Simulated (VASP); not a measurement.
# HfS2 in VASP: single point with PBE+D3(BJ)

Aim: the single point of HfS2 with PBE+D3(BJ).

Everything below comes from runs of VASP 6.6.1. Logs are shortened: lines on timing, memory, paths and dates and some standing lists are left out, and cuts for length are marked.

**1. The cell of the first run**

The cell holds a slab with vacuum, 3 atoms: a = 3.633 Å, b = 3.633 Å, c = 23.980 Å, α = 90.00°, β = 90.00°, γ = 120.00°.

**2. Single point, PBE+D3(BJ)**

File INCAR:

```
PREC = Accurate ; ENCUT = 400
EDIFF = 1E-6 ; ISMEAR = 0
SIGMA = 0.04 ; LREAL = False
LASPH = True ; NELM = 120
ALGO = Normal ; ISIF = 2
LWAVE = False ; LCHARG = False
LDIPOL = True ; IDIPOL = 3
DIPOL = 0.5 0.5 0.380 ; GGA = PE
IVDW = 12 ; NBANDS = 18
GGA_COMPAT = False ; NELMDL = -8
```

File KPOINTS:

```
Automatic mesh
0
Gamma
  12 12 1
```

File POSCAR:

```
HfS2
1.0
    3.6331510434      0.0000000000      0.0000000000
   -1.8165755217      3.1464010994      0.0000000000
    0.0000000000      0.0000000000     23.9800000000
S Hf
2 1
Direct
    0.3333333333      0.6666666667      0.3193824522
    0.6666666667      0.3333333333      0.4400411744
    0.0000000000      0.0000000000      0.3797687933
```

Potentials or basis: VASP PAW PBE potentials, release 64 (S, Hf_pv).

Command:

```sh
> cat potpaw_PBE.64/S/POTCAR potpaw_PBE.64/Hf_pv/POTCAR > POTCAR
> mpirun -np 1 vasp_std > vasp.out
```

OUTCAR:

```text
PREC = Accurate
   ENCUT = 400
   EDIFF = 1E-6
   ISMEAR = 0
   LREAL = False
   LASPH = True
   NELM = 120
   ISIF = 2
   GGA = PE
   IVDW = 12
   NELMDL = -8
 IVDW          = 12

 ion  position               nearest neighbor table
   1  0.333  0.667  0.319-   3 2.55   3 2.55   3 2.55
   2  0.667  0.333  0.440-   3 2.55   3 2.55   3 2.55
   3  0.000  0.000  0.380-   2 2.55   2 2.55   2 2.55   1 2.55   1 2.55   1 2.55

  LATTYP: Found a hexagonal cell.
 ALAT       =     3.6331510434
 C/A-ratio  =     6.6003311488

  Lattice vectors:

 A1 = (   3.6331510434,   0.0000000000,   0.0000000000)
 A2 = (  -1.8165755217,   3.1464010994,   0.0000000000)
 A3 = (   0.0000000000,   0.0000000000,  23.9800000000)

Analysis of symmetry for initial positions (statically):
=====================================================================
 Subroutine PRICEL returns:
 Original cell was already a primitive cell.

 Routine SETGRP: Setting up the symmetry group for a
 hexagonal supercell.

 Subroutine GETGRP returns: Found  6 space group operations
 (whereof  6 operations were pure point group operations)
 out of a pool of 24 trial point group operations.

The static configuration has the point symmetry C_3v.

Analysis of symmetry for dynamics (positions and initial velocities):
=====================================================================
 Subroutine PRICEL returns:
 Original cell was already a primitive cell.

 Routine SETGRP: Setting up the symmetry group for a
 hexagonal supercell.

 Subroutine GETGRP returns: Found  6 space group operations
 (whereof  6 operations were pure point group operations)
 out of a pool of 24 trial point group operations.

The dynamic configuration has the point symmetry C_3v.

 Subroutine INISYM returns: Found  6 space group operations
 (whereof  6 operations are pure point group operations),
 and found     1 'primitive' translations

----------------------------------------------------------------------------------------

                                     Primitive cell

  volume of cell :     274.1238

  direct lattice vectors                    reciprocal lattice vectors
     3.633151043  0.000000000  0.000000000     0.275243167  0.158911717  0.000000000
    -1.816575522  3.146401099  0.000000000     0.000000000  0.317823433  0.000000000
     0.000000000  0.000000000 23.980000000     0.000000000  0.000000000  0.041701418

  length of vectors
     3.633151043  3.633151043 23.980000000     0.317823433  0.317823433  0.041701418

  position of ions in fractional coordinates (direct lattice)
     0.333333333  0.666666667  0.319382452
     0.666666667  0.333333333  0.440041174
     0.000000000  0.000000000  0.379768793

  ion indices of the primitive-cell ions
   primitive index   ion index
                 1           1
                 2           2
                 3           3

----------------------------------------------------------------------------------------

 KPOINTS: Automatic mesh

Automatic generation of k-mesh.
 Grid dimensions read from file:
 generate k-points for:   12   12    1

 Generating k-lattice:

  Cartesian coordinates                     Fractional coordinates (reciprocal lattice)
     0.022936931  0.013242643  0.000000000     0.083333333  0.000000000  0.000000000
     0.000000000  0.026485286  0.000000000     0.000000000  0.083333333  0.000000000
     0.000000000  0.000000000  0.041701418     0.000000000  0.000000000  1.000000000

  Length of vectors
     0.026485286  0.026485286  0.041701418

  Shift w.r.t. Gamma in fractional coordinates (k-lattice)
     0.000000000  0.000000000  0.000000000

 Subroutine IBZKPT returns following result:
 ===========================================

 Found     19 irreducible k-points:

 Following reciprocal coordinates:
            Coordinates               Weight
  0.000000  0.000000  0.000000      1.000000
  0.083333  0.000000  0.000000      6.000000
  0.166667  0.000000  0.000000      6.000000
  0.250000  0.000000  0.000000      6.000000
  0.333333 -0.000000  0.000000      6.000000
  0.416667  0.000000  0.000000      6.000000
[... 11 lines left out ...]
  0.333333  0.250000  0.000000     12.000000
  0.333333  0.333333  0.000000      2.000000
   k-points           NKPTS =     19   k-points in BZ     NKDIM =     19   number of bands    NBANDS=     18
   number of dos      NEDOS =    301   number of ions     NIONS =      3
   total plane-waves  NPLWV =  92160
   dimension x,y,z NGX =    24 NGY =   24 NGZ =  160
   dimension x,y,z NGXF=    48 NGYF=   48 NGZF=  320
   ions per type =               2   1
   NGX,Y,Z   is equivalent  to a cutoff of  10.98, 10.98, 11.09 a.u.
   NGXF,Y,Z  is equivalent  to a cutoff of  21.96, 21.96, 22.18 a.u.
 SYSTEM =  unknown system
   PREC   = accura    normal or accurate (medium, high low for compatibility)
   ISTART =      0    job   : 0-new  1-cont  2-samecut
   ICHARG =      2    charge: 1-file 2-atom 10-const
   ISPIN  =      1    spin polarized calculation?
   LNONCOLLINEAR =      F non collinear calculations
   LSORBIT =      F    spin-orbit coupling
   LASPH  =      T    aspherical Exc in radial PAW
   ENCUT  =  400.0 eV  29.40 Ry    5.42 a.u.   5.92  5.92 39.11*2*pi/ulx,y,z
   NELM   =    120;   NELMIN=  2; NELMDL= -8     # of ELM steps
   EDIFF  = 0.1E-05   stopping-criterion for ELM
   LREAL  =      F    real-space projection
   EDIFFG = 0.1E-04   stopping-criterion for IOM
   NSW    =      0    number of steps for IOM
   IBRION =     -1    ionic relax: 0-MD 1-quasi-New 2-CG
   NFREE  =      0    steps in history (QN), initial steepest desc. (CG)
   ISIF   =      2    stress and relaxation
   ISYM   =      2    0-nonsym 1-usesym 2-fastsym
   POTIM  = 0.5000    time-step for ionic-motion
   TEBEG  =    0.0;   TEEND  =   0.0 temperature during run
   PSTRESS=    0.0 pullay stress
   NELECT =      22.0000    total number of electrons
   NUPDOWN=      -1.0000    fix difference up-down
   EMIN   =  10.00;   EMAX   =-10.00  energy-range for DOS
   EFERMI =   0.00;   METHOD = LEGACY
   ISMEAR =     0;   SIGMA  =   0.04  broadening in eV -4-tet -1-fermi 0-gaus
   EFERMI_NEDOS =   21; number of points for ismear=-14 and -15
   IALGO  =     38    algorithm
   IMIX   =      4    mixing-type and parameters
     AMIX     =   0.40;   BMIX     =  1.00
     AMIX_MAG =   1.60;   BMIX_MAG =  1.00
  volume/ion in A,a.u.               =      91.37       616.63
  Fermi-wavevector in a.u.,A,eV,Ry     =   0.706155  1.334440  6.784615  0.498655
  Thomas-Fermi vector in A             =   1.791860
   LORBIT       =      0    0 simple, 1 ext, 2 COOP (PROOUT), +10 PAW based schemes
   GGA     = PE    functional components
   LHFCALC =     F    Hartree Fock is set to
   AEXX    =    0.0000 exact exchange contribution
   IVDW    =    12    specifies the selected vdW correction
   LEPSILON=     F    determine dielectric tensor
   LRPA    =     F    only Hartree local field effects (RPA)
 non-spin polarized calculation
 Gauss-broadening in eV      SIGMA  =   0.04
  energy-cutoff  :      400.00
  volume of cell :      274.12
 maximum number of plane-waves:      5009
 NGX is ok and might be reduce to    24
   NGX = 11   NGY = 11   NGZ = 79

 number of electron      22.0000008 magnetization

 dipolmoment           0.000000      0.000000     -0.000569 electrons x Angstroem

 Free energy of the ion-electron system (eV)
  ---------------------------------------------------
  ext. energy  EPLUGINS =         0.00000000
  ---------------------------------------------------
  free energy    TOTEN  =       -22.92199446 eV

  energy without entropy =      -22.92199446  energy(sigma->0) =      -22.92199446

 E-fermi :  -3.8502     XC(G=0):  -2.7689

 val. band max:       -4.0476305976   @ k =   0.0000   0.0000   0.0000
 cond. band min:      -2.7649809196   @ k =   0.5000   0.0000   0.0000
 fundamental gap:      1.2826496781
 Fermi energy:        -3.8502208924

 k-point     1 :       0.0000    0.0000    0.0000
  band No.  band energies     occupation
      1     -34.6997      2.00000
      2     -34.5883      2.00000
      3     -34.5883      2.00000
      4     -16.8545      2.00000
      5     -15.4615      2.00000
      6      -8.0983      2.00000
[... 10 lines left out ...]
     17       1.6985      0.00000
     18       1.9396      0.00000

 k-point     2 :       0.0833    0.0000    0.0000
  band No.  band energies     occupation
      1     -34.6973      2.00000
      2     -34.6012      2.00000
      3     -34.5912      2.00000
      4     -16.7745      2.00000
      5     -15.4669      2.00000
      6      -8.0102      2.00000
[... 10 lines left out ...]
     17       1.6534      0.00000
     18       2.1068      0.00000

 k-point     3 :       0.1667    0.0000    0.0000
  band No.  band energies     occupation
      1     -34.6905      2.00000
      2     -34.6362      2.00000
      3     -34.5991      2.00000
      4     -16.5497      2.00000
      5     -15.4807      2.00000
      6      -7.7746      2.00000
[... 10 lines left out ...]
     17       2.1055      0.00000
     18       2.5090      0.00000

 k-point     4 :       0.2500    0.0000    0.0000
  band No.  band energies     occupation
      1     -34.6859      2.00000
      2     -34.6791      2.00000
      3     -34.6099      2.00000
      4     -16.2286      2.00000
      5     -15.4920      2.00000
      6      -7.6312      2.00000
[... 270 lines left out ...]
      4     -15.5188      2.00000
      5     -15.4874      2.00000
      6      -7.9913      2.00000
[... 10 lines left out ...]
     17       3.8433      0.00000
     18       4.0337      0.00000

 k-point    18 :       0.3333    0.2500    0.0000
  band No.  band energies     occupation
      1     -34.7426      2.00000
      2     -34.6879      2.00000
      3     -34.6591      2.00000
      4     -15.4921      2.00000
      5     -15.3662      2.00000
      6      -8.0711      2.00000
[... 10 lines left out ...]
     17       3.8298      0.00000
     18       4.2638      0.00000

 k-point    19 :       0.3333    0.3333    0.0000
  band No.  band energies     occupation
      1     -34.7192      2.00000
      2     -34.7190      2.00000
      3     -34.6580      2.00000
      4     -15.4081      2.00000
      5     -15.3976      2.00000
      6      -7.7595      2.00000
[... 10 lines left out ...]
     17       3.9305      0.00000
     18       5.1050      0.00000

------------------------ aborting loop because EDIFF is reached ----------------------------------------

 vacuum level on the upper side and lower side of the slab       (xc-potential included)        -0.020        -0.010

 Edisp (eV)   -0.68062

 E8    (eV) :    -0.3124

  FORCE on cell =-STRESS in cart. coord.  units (eV):
  Direction    XX          YY          ZZ          XY          YZ          ZX
  --------------------------------------------------------------------------------------
  -------------------------------------------------------------------------------------
  Total      -0.50951    -0.50951    -0.14016     0.00000    -0.00000    -0.00000
  in kB      -2.97796    -2.97796    -0.81919     0.00000    -0.00000    -0.00000
  external pressure =       -2.26 kB  Pullay stress =        0.00 kB

 VOLUME and BASIS-vectors are now :
 -----------------------------------------------------------------------------
  energy-cutoff  :      400.00
  volume of cell :      274.12
      direct lattice vectors                 reciprocal lattice vectors
     3.633151043  0.000000000  0.000000000     0.275243167  0.158911717  0.000000000
    -1.816575522  3.146401099  0.000000000     0.000000000  0.317823433  0.000000000
     0.000000000  0.000000000 23.980000000     0.000000000  0.000000000  0.041701418

 POSITION                                       TOTAL-FORCE (eV/Angst)
 -----------------------------------------------------------------------------------
     -0.00000      2.09760      7.65879         0.000000      0.000000      0.050684
      1.81658      1.04880     10.55219        -0.000000     -0.000000     -0.026668
      0.00000      0.00000      9.10686         0.000000     -0.000000     -0.024016
 -----------------------------------------------------------------------------------
    total drift:                                0.000000     -0.000000     -0.000100

  FREE ENERGIE OF THE ION-ELECTRON SYSTEM (eV)
  ---------------------------------------------------
  free  energy   TOTEN  =       -23.6026154371 eV

  energy  without entropy=      -23.6026154371  energy(sigma->0) =      -23.60261544

 vacuum level on the upper side and lower side of the slab         2.255         2.266
```

It took 2.7 min on 1 thread of Intel Xeon 8481C, shared host; peak memory 0.29 GiB.

What came out:

* Free energy: -23.6026 eV
* Largest force: 0.051 eV/Å
* Band gap on the k mesh: 1.28 eV (least direct gap 2.08 eV)
* Dispersion energy per atom: -0.227 eV

Forces in eV/Å, atoms in the order of the input:
```
S    0.000  0.000  0.051
S    0.000  0.000 -0.027
Hf   0.000  0.000 -0.024
```

Levels at points of the mesh, in eV from the valence-band top:
```
           k point  band 9  band 10  band 11  band 12  band 13  band 14
(0.00, 0.00, 0.00)   -0.88     0.00     0.00     2.08     2.08     2.81
(0.50, 0.00, 0.00)   -2.27    -1.28    -1.04     1.28     4.14     4.21
```

Caveat: spin-orbit coupling is left out, which moves the levels of the heavy elements.
